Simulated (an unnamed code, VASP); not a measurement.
BP in VASP and in the unnamed code

Contents of POSCAR:

```
BP
1.0
    0.0000000000      2.3136819823      2.3136819823
    2.3136819823      0.0000000000      2.3136819823
    2.3136819823      2.3136819823      0.0000000000
B P
1 1
Direct
    0.0000000000      0.0000000000      0.0000000000
    0.2500000000      0.2500000000      0.2500000000
```

Contents of INCAR.step1:

```
SYSTEM = BP
ALGO = Normal
EDIFF = 1E-5
ENCUT = 520
GGA = PE
ISIF = 2
ISMEAR = 0
LASPH = .TRUE.
LCHARG = .FALSE.
LREAL = .FALSE.
LWAVE = .TRUE.
NBANDS = 11
NELM = 80
PREC = Accurate
SIGMA = 0.01
```

The input INCAR.step2:

```
SYSTEM = BP
ALGO = Normal
EDIFF = 1E-7
ENCUT = 520
GGA = PE
HFSCREEN = 0.2079
ISIF = 2
ISMEAR = 0
ISTART = 1
LASPH = .TRUE.
LCHARG = .FALSE.
LHFCALC = .TRUE.
LREAL = .FALSE.
LWAVE = .FALSE.
NBANDS = 11
NELM = 80
PREC = Accurate
PRECFOCK = Normal
SIGMA = 0.01
```

Contents of KPOINTS:

```
k-points
0
G
  6 6 6
  0 0 0
```

Input for the unnamed code:

```yaml
crystal:
  lattice:
    - [0.0, 2.3136819823, 2.3136819823]
    - [2.3136819823, 0.0, 2.3136819823]
    - [2.3136819823, 2.3136819823, 0.0]
  atoms:
    - { symbol: B, position: [0.0, 0.0, 0.0] }
    - { symbol: P, position: [0.25, 0.25, 0.25] }
kpoints:
  mp_grid: { grid: [6, 6, 6] }
  band_path:
    path:
      - [0.0, 0.0, 0.0]
      - [-0.5, -0.5, 0.0]
      - [-0.375, -0.375, 0.25]
      - [-0.375, 0.0, 0.375]
      - [0.0, 0.0, 0.5]
      - [-0.5, -0.25, 0.25]
      - [0.0, 0.40625, 0.40625]
    npoints: 1
hamiltonian:
  xc: hse06
scf:
  occupations: { method: fixed }
  n_extra_bands: 4
output:
  forces: true
  stress: true
  eigenvalues: true
```

Change from the starting cell: hydrostatic strain +2.0%.

Alike in both runs: task single point; functional HSE06; k mesh 6 × 6 × 6; no spin polarisation.

```csv
,VASP,unnamed code
version,VASP 6.6.1,unnamed code
potentials or method,"VASP PAW PBE potentials, release 64 (B, P)","plane waves, PAW"
plane-wave cutoff (eV),520,420
occupations,"gaussian, width 0.01 eV",fixed
valence electrons in the cell,8,8
```

|  | VASP | unnamed code | unnamed code less VASP |
| --- | --- | --- | --- |
| gap on the k mesh at the Fermi level (eV) | 2.17 | 2.18 | +0.004 |
| pressure (GPa) | -10.8 | -10.3 | +0.46 |

The unnamed code's warnings: stress exchange threshold loose, stress scf threshold loose.

Run times:

|  | VASP | unnamed code |
| --- | --- | --- |
| wall time | not given | 69 s |
| run on | 1 core | 2 threads |
| processor | Intel Xeon Platinum 8175M (Skylake/Cascade Lake) | AMD EPYC 7R13 (Zen 3) |
| GPUs | none | 1 NVIDIA H100 GPU |
| launch command | `mpirun -np 1 vasp_std > vasp.out` | not recorded |

Each run was timed once on a host shared with other jobs, which can slow it. A time includes anything else that the run computed. The unnamed code was a development build.
